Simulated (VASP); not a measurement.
Input of a VASP 6.6.1 run:

POSCAR

```
BN
1.0
    3.6444308639      0.0181063238     -0.0129478976
   -0.0181063238     -3.5833194123     -0.0427755683
    0.0129478976     -0.0427755683     -3.6011322565
B N
4 4
Direct
   -0.0025513915      0.0010318686      0.0032424440
    0.5054528565      0.5026515159      0.0008359226
    0.5032802948     -0.0007318217      0.5022242796
    0.0010166058      0.4980590832      0.4989163641
    0.7481973466      0.7486959897      0.7476760998
    0.2496975563      0.2479610430      0.7468038966
    0.2465070388      0.7500133621      0.2483282014
    0.7483996928      0.2523189593      0.2519727919
```

Contents of INCAR.step1:

```
SYSTEM = BN
PREC     = Accurate       ! precision mode
ENCUT    = 660            ! plane-wave cutoff, eV
ISMEAR   = 0              ! smearing method
SIGMA    = 0.05           ! smearing width, eV
LREAL    = .False.        ! projectors in reciprocal space
LASPH    = .True.         ! aspherical terms in the spheres
NELM     = 120            ! most SCF steps
NBANDS   = 26             ! bands
GGA      = PE             ! functional
ALGO     = Normal         ! electronic algorithm
EDIFF    = 1E-5           ! SCF threshold, eV
LWAVE    = .True.         ! write WAVECAR
LCHARG   = .False.        ! write CHGCAR
GGA_COMPAT= .False.
```

File INCAR.step2:

```
SYSTEM = BN
PREC     = Accurate       ! precision mode
ENCUT    = 660            ! plane-wave cutoff, eV
EDIFF    = 1E-6           ! SCF threshold, eV
ISMEAR   = 0              ! smearing method
SIGMA    = 0.05           ! smearing width, eV
LREAL    = .False.        ! projectors in reciprocal space
LASPH    = .True.         ! aspherical terms in the spheres
NELM     = 120            ! most SCF steps
ALGO     = Normal         ! electronic algorithm
ISIF     = 2              ! what is computed and relaxed
LWAVE    = .False.        ! write WAVECAR
LCHARG   = .True.         ! write CHGCAR
METAGGA  = R2SCAN         ! meta-GGA
LMIXTAU  = .True.       
LELF     = .True.         ! ELF
LVHAR    = .True.       
NBANDS   = 26             ! bands
ISTART   = 1            
GGA_COMPAT= .False.
```

KPOINTS

```
Automatic mesh
0
Gamma
  6 6 6
  0 0 0
```

Potentials or basis: VASP PAW PBE potentials, release 64 (B, N).

The run is started by

```bash
$ cat potpaw_PBE.64/B/POTCAR potpaw_PBE.64/N/POTCAR > POTCAR
$ cp INCAR.step1 INCAR
$ mpirun -np 1 vasp_std > vasp.out
$ cp INCAR.step2 INCAR
$ mpirun -np 1 vasp_std > vasp.out
```

Estimate the largest force.

1.023 eV/Å.

Estimate the band gap on the k mesh.

4.57 eV.

What does it give for the pressure?

1.9 GPa.

Forces in eV/Å, atoms in the order of the input:
```
B    0.305  0.052  0.469
B   -0.961  0.302  0.179
B   -0.735 -0.025  0.242
B    0.046 -0.127 -0.126
N    0.432 -0.209 -0.356
N    0.119 -0.201 -0.568
N    0.541 -0.063 -0.118
N    0.252  0.272  0.277
```

Caveat: the stress differs along the axes, from -5 to 7 GPa; the PAW data sets were made with another functional, which shifts forces and pressure a little. A k mesh can miss the band edges.

The r2SCAN single point behind this (8 atoms in its input) took 7.6 min on one MPI rank of virtual AMD Turin. The host was shared, so the time is rough.
